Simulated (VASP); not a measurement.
# HBr (P1) in VASP: single point with LDA

Aim: the single point of HBr with LDA.

Program: VASP 6.6.1. These are calculated values, not measurements. Logs are shortened: lines on timing, memory, paths and dates and some standing lists are left out, and cuts for length are marked.

### Step 1. The cell of the first run

The typed cell holds 2 atoms: a = 3.354 Å, b = 4.373 Å, c = 4.573 Å, α = 81.92°, β = 68.49°, γ = 67.45°.

### Step 2. Single point, LDA

INCAR

```
SYSTEM = HBr
  PREC = Accurate
  ENCUT = 500
  EDIFF = 1E-6
  ISMEAR = 1
  SIGMA = 0.1
  LREAL = .FALSE.
  LASPH = .TRUE.
  NELM = 120
  ALGO = Normal
  ISIF = 2
  LWAVE = .FALSE.
  LCHARG = .FALSE.
  GGA = CA
  NBANDS = 11
  GGA_COMPAT = .FALSE.
```

KPOINTS

```
regular mesh
0
G
  4 4 4
  0 0 0
```

POSCAR

```
HBr
1.0
    3.3537800000      0.0000000000      0.0000000000
    1.6768900000      4.0388100000      0.0000000000
    1.6768900000      0.0000000000      4.2544000000
H Br
1 1
Direct
    0.9834700000      0.0012600000      0.0034700000
    0.4929600000      0.9972800000      0.0112500000
```

Potentials or basis: VASP PAW LDA potentials, release 64 (H, Br).

On the command line:

```sh
cat potpaw_LDA.64/H/POTCAR potpaw_LDA.64/Br/POTCAR > POTCAR
mpirun -np 1 vasp_std > vasp.out
```

OUTCAR:

```text
SYSTEM = HBr
   PREC = Accurate
   ENCUT = 500
   EDIFF = 1E-6
   ISMEAR = 1
   LREAL = .FALSE.
   LASPH = .TRUE.
   NELM = 120
   ISIF = 2
   GGA = CA

 ion  position               nearest neighbor table
   1  0.983  0.001  0.003-   2 1.64   2 1.72
   2  0.493  0.997  0.011-   1 1.64   1 1.72

  LATTYP: Found a face centered orthorhombic cell.
 ALAT       =     3.3537800000
 B/A-ratio  =     2.4085121862
 C/A-ratio  =     2.5370775662

  Lattice vectors:

 A1 = (   0.0000000000,   4.0388100000,   4.2544000000)
 A2 = (   1.6768900000,   0.0000000000,   4.2544000000)
 A3 = (   1.6768900000,   4.0388100000,   0.0000000000)

Analysis of symmetry for initial positions (statically):
=====================================================================
 Subroutine PRICEL returns:
 Original cell was already a primitive cell.

 Routine SETGRP: Setting up the symmetry group for a
 face centered orthorhombic supercell.

 Subroutine GETGRP returns: Found  1 space group operations
 (whereof  1 operations were pure point group operations)
 out of a pool of  8 trial point group operations.

The static configuration has the point symmetry C_1 .

Analysis of symmetry for dynamics (positions and initial velocities):
=====================================================================
 Subroutine PRICEL returns:
 Original cell was already a primitive cell.

 Routine SETGRP: Setting up the symmetry group for a
 face centered orthorhombic supercell.

 Subroutine GETGRP returns: Found  1 space group operations
 (whereof  1 operations were pure point group operations)
 out of a pool of  8 trial point group operations.

The dynamic configuration has the point symmetry C_1 .

 Subroutine INISYM returns: Found  1 space group operations
 (whereof  1 operations are pure point group operations),
 and found     1 'primitive' translations

----------------------------------------------------------------------------------------

                                     Primitive cell

  volume of cell :      57.6270

  direct lattice vectors                    reciprocal lattice vectors
     3.353780000  0.000000000  0.000000000     0.298171019 -0.123798842 -0.117525385
     1.676890000  4.038810000  0.000000000     0.000000000  0.247597683  0.000000000
     1.676890000  0.000000000  4.254400000     0.000000000  0.000000000  0.235050771

  length of vectors
     3.353780000  4.373093446  4.572950845     0.343575794  0.247597683  0.235050771

  position of ions in fractional coordinates (direct lattice)
     0.983470000  0.001260000  0.003470000
     0.492960000  0.997280000  0.011250000

  ion indices of the primitive-cell ions
   primitive index   ion index
                 1           1
                 2           2

----------------------------------------------------------------------------------------

 KPOINTS: regular mesh

Automatic generation of k-mesh.
 Grid dimensions read from file:
 generate k-points for:    4    4    4

 Generating k-lattice:

  Cartesian coordinates                     Fractional coordinates (reciprocal lattice)
     0.074542755 -0.030949710 -0.029381346     0.250000000  0.000000000  0.000000000
     0.000000000  0.061899421  0.000000000     0.000000000  0.250000000  0.000000000
     0.000000000  0.000000000  0.058762693     0.000000000  0.000000000  0.250000000

  Length of vectors
     0.085893948  0.061899421  0.058762693

  Shift w.r.t. Gamma in fractional coordinates (k-lattice)
     0.000000000  0.000000000  0.000000000

 Subroutine IBZKPT returns following result:
 ===========================================

 Found     36 irreducible k-points:

 Following reciprocal coordinates:
            Coordinates               Weight
  0.000000  0.000000  0.000000      1.000000
  0.250000  0.000000  0.000000      2.000000
  0.250000  0.250000  0.250000      2.000000
 -0.250000 -0.250000  0.000000      2.000000
 -0.250000 -0.000000 -0.250000      2.000000
  0.500000  0.000000  0.000000      1.000000
[... 16 lines left out ...]
  0.250000  0.250000 -0.250000      2.000000
  0.250000  0.000000  0.500000      2.000000
 [... further k-points ...]
   k-points           NKPTS =     36   k-points in BZ     NKDIM =     36   number of bands    NBANDS=     11
   number of dos      NEDOS =    301   number of ions     NIONS =      2
   total plane-waves  NPLWV =  27648
   dimension x,y,z NGX =    24 NGY =   32 NGZ =   36
   dimension x,y,z NGXF=    48 NGYF=   64 NGZF=   72
   ions per type =               1   1
   NGX,Y,Z   is equivalent  to a cutoff of  11.90, 12.17, 13.09 a.u.
   NGXF,Y,Z  is equivalent  to a cutoff of  23.79, 24.33, 26.18 a.u.
 SYSTEM =  HBr
   PREC   = accura    normal or accurate (medium, high low for compatibility)
   ISTART =      0    job   : 0-new  1-cont  2-samecut
   ICHARG =      2    charge: 1-file 2-atom 10-const
   ISPIN  =      1    spin polarized calculation?
   LNONCOLLINEAR =      F non collinear calculations
   LSORBIT =      F    spin-orbit coupling
   LASPH  =      T    aspherical Exc in radial PAW
   ENCUT  =  500.0 eV  36.75 Ry    6.06 a.u.   6.11  7.97  8.34*2*pi/ulx,y,z
   NELM   =    120;   NELMIN=  2; NELMDL= -5     # of ELM steps
   EDIFF  = 0.1E-05   stopping-criterion for ELM
   LREAL  =      F    real-space projection
   EDIFFG = 0.1E-04   stopping-criterion for IOM
   NSW    =      0    number of steps for IOM
   IBRION =     -1    ionic relax: 0-MD 1-quasi-New 2-CG
   NFREE  =      0    steps in history (QN), initial steepest desc. (CG)
   ISIF   =      2    stress and relaxation
   ISYM   =      2    0-nonsym 1-usesym 2-fastsym
   POTIM  = 0.5000    time-step for ionic-motion
   TEBEG  =    0.0;   TEEND  =   0.0 temperature during run
   PSTRESS=    0.0 pullay stress
   NELECT =       8.0000    total number of electrons
   NUPDOWN=      -1.0000    fix difference up-down
   EMIN   =  10.00;   EMAX   =-10.00  energy-range for DOS
   EFERMI =   0.00;   METHOD = LEGACY
   ISMEAR =     1;   SIGMA  =   0.10  broadening in eV -4-tet -1-fermi 0-gaus
   EFERMI_NEDOS =   21; number of points for ismear=-14 and -15
   IALGO  =     38    algorithm
   IMIX   =      4    mixing-type and parameters
     AMIX     =   0.40;   BMIX     =  1.00
     AMIX_MAG =   1.60;   BMIX_MAG =  1.00
  volume/ion in A,a.u.               =      28.81       194.44
  Fermi-wavevector in a.u.,A,eV,Ry     =   0.847675  1.601874  9.776506  0.718553
  Thomas-Fermi vector in A             =   1.963218
   LORBIT       =      0    0 simple, 1 ext, 2 COOP (PROOUT), +10 PAW based schemes
   GGA     = CA    functional components
   LHFCALC =     F    Hartree Fock is set to
   AEXX    =    0.0000 exact exchange contribution
   IVDW    =     0    specifies the selected vdW correction
   LEPSILON=     F    determine dielectric tensor
   LRPA    =     F    only Hartree local field effects (RPA)
 non-spin polarized calculation
 Methfessel and Paxton  Order N= 1 SIGMA  =   0.10
  energy-cutoff  :      500.00
  volume of cell :       57.63
 maximum number of plane-waves:      1486
   NGX = 13   NGY = 15   NGZ = 17

 number of electron       7.9999999 magnetization

 Free energy of the ion-electron system (eV)
  ---------------------------------------------------
  ext. energy  EPLUGINS =         0.00000000
  ---------------------------------------------------
  free energy    TOTEN  =        -5.26920900 eV

  energy without entropy =       -5.27309855  energy(sigma->0) =       -5.27050552

 E-fermi :  -3.4621     XC(G=0):  -6.6357

 val. band max:       -3.5195460690   @ k =   0.5000   0.0000   0.5000
 cond. band min:      -1.9131295036   @ k =   0.0000   0.5000   0.5000
 fundamental gap:      1.6064165654
 Fermi energy:        -3.4621396858

 k-point     1 :       0.0000    0.0000    0.0000
  band No.  band energies     occupation
      1     -17.5597      2.00000
      2      -3.9766      2.00000
      3      -3.8271      2.00000
      4      -3.7873      2.00004
      5      -1.7597     -0.00000
      6       2.0868      0.00000
      7       5.6817      0.00000
      8      10.6305      0.00000
      9      10.9962      0.00000
     10      11.0530      0.00000
     11      11.5468      0.00000

 k-point     2 :       0.2500    0.0000    0.0000
  band No.  band energies     occupation
      1     -17.0104      2.00000
      2      -8.1182      2.00000
      3      -3.7913      2.00003
      4      -3.6899      2.00590
      5       3.2533      0.00000
      6       4.1542      0.00000
      7       6.0865      0.00000
      8       7.0431      0.00000
      9       7.8747      0.00000
     10       9.8170      0.00000
     11      11.6389      0.00000

 k-point     3 :       0.2500    0.2500    0.2500
  band No.  band energies     occupation
      1     -17.0104      2.00000
      2      -8.1181      2.00000
      3      -3.7923      2.00003
      4      -3.6892      2.00606
      5       3.2534      0.00000
      6       4.1555      0.00000
      7       6.0857      0.00000
      8       7.0405      0.00000
      9       7.8765      0.00000
     10       9.8169      0.00000
     11      11.6385      0.00000

 k-point     4 :      -0.2500   -0.2500    0.0000
  band No.  band energies     occupation
      1     -17.0104      2.00000
      2      -8.1185      2.00000
      3      -3.7916      2.00003
      4      -3.6890      2.00611
      5       3.2527      0.00000
      6       4.1538      0.00000
      7       6.0851      0.00000
      8       7.0478      0.00000
      9       7.8726      0.00000
     10       9.8174      0.00000
     11      11.6392      0.00000

 k-point     5 :      -0.2500   -0.0000   -0.2500
  band No.  band energies     occupation
      1     -17.0104      2.00000
      2      -8.1178      2.00000
      3      -3.7928      2.00003
      4      -3.6892      2.00606
      5       3.2529      0.00000
      6       4.1584      0.00000
      7       6.0820      0.00000
      8       7.0419      0.00000
      9       7.8764      0.00000
     10       9.8162      0.00000
     11      11.6380      0.00000
[... 211 lines left out ...]
 k-point    21 :      -0.2500   -0.0000    0.2500
  band No.  band energies     occupation
      1     -16.9809      2.00000
      2      -8.1453      2.00000
      3      -4.2802      2.00000
      4      -3.6425      2.02857
      5       3.9289      0.00000
      6       4.6395      0.00000
      7       5.7971      0.00000
      8       7.1488      0.00000
      9       8.3320      0.00000
     10      10.2443      0.00000
     11      11.5637      0.00000

 k-point    22 :      -0.2500   -0.2500    0.5000
  band No.  band energies     occupation
      1     -16.9809      2.00000
      2      -8.1451      2.00000
      3      -4.2810      2.00000
      4      -3.6420      2.02896
      5       3.9293      0.00000
      6       4.6416      0.00000
      7       5.7930      0.00000
      8       7.1504      0.00000
      9       8.3322      0.00000
     10      10.2421      0.00000
     11      11.5651      0.00000

 k-point    23 :       0.2500    0.2500   -0.2500
  band No.  band energies     occupation
      1     -16.9808      2.00000
      2      -8.1455      2.00000
      3      -4.2802      2.00000
      4      -3.6420      2.02899
      5       3.9270      0.00000
      6       4.6416      0.00000
      7       5.7943      0.00000
      8       7.1521      0.00000
      9       8.3330      0.00000
     10      10.2430      0.00000
     11      11.5646      0.00000

 k-point    24 :       0.2500    0.0000    0.5000
  band No.  band energies     occupation
      1     -16.9809      2.00000
      2      -8.1448      2.00000
      3      -4.2810      2.00000
      4      -3.6424      2.02863
      5       3.9284      0.00000
      6       4.6457      0.00000
      7       5.7910      0.00000
      8       7.1485      0.00000
      9       8.3308      0.00000
     10      10.2441      0.00000
     11      11.5648      0.00000

 [... further k-points ...]

------------------------ aborting loop because EDIFF is reached ----------------------------------------

  FORCE on cell =-STRESS in cart. coord.  units (eV):
  Direction    XX          YY          ZZ          XY          YZ          ZX
  --------------------------------------------------------------------------------------
  -------------------------------------------------------------------------------------
  Total        0.0441156     -0.2488691     -0.2263789     -0.0161378     -0.0025062      0.0332583
  in kB        1.2265250     -6.9191890     -6.2939056     -0.4486720     -0.0696789      0.9246654
  external PRESSURE =      -3.9955232 kB  Pullay stress =       0.0000000 kB

 VOLUME and BASIS-vectors are now :
 -----------------------------------------------------------------------------
  energy-cutoff  :      500.00
  volume of cell :       57.63
      direct lattice vectors                 reciprocal lattice vectors
     3.353780000  0.000000000  0.000000000     0.298171019 -0.123798842 -0.117525385
     1.676890000  4.038810000  0.000000000     0.000000000  0.247597683  0.000000000
     1.676890000  0.000000000  4.254400000     0.000000000  0.000000000  0.235050771

 POSITION                                       TOTAL-FORCE (eV/Angst)
 -----------------------------------------------------------------------------------
      3.30627      0.00509      0.01476        -1.000791      0.073525     -0.148925
      3.34447      4.02782      0.04786         1.000791     -0.073525      0.148925
 -----------------------------------------------------------------------------------
    total drift:                                0.000204     -0.000176     -0.000074

  FREE ENERGIE OF THE ION-ELECTRON SYSTEM (eV)
  ---------------------------------------------------
  free  energy   TOTEN  =        -5.2692089998 eV

  energy  without entropy=       -5.2730985492  energy(sigma->0) =       -5.27050552
```

Wall time 11 s (1 thread of Intel Xeon (Emerald Rapids), shared host); peak memory 0.15 GiB.

What came out:

| Quantity | Value |
| --- | --- |
| Free energy | -5.2692 eV |
| Pressure | -0.4 GPa |
| Largest force | 1.014 eV/Å |
| Band gap on the k mesh | 1.61 eV (least direct gap 1.90 eV) |

Forces in eV/Å, atoms in the order of the input:
```
H   -1.001  0.074 -0.149
Br   1.001 -0.074  0.149
```

Caveat: the k points lie up to 0.54 Å⁻¹ apart; forces of over 1 eV/Å act on the atoms, so gaps and moduli don't describe the material at rest.
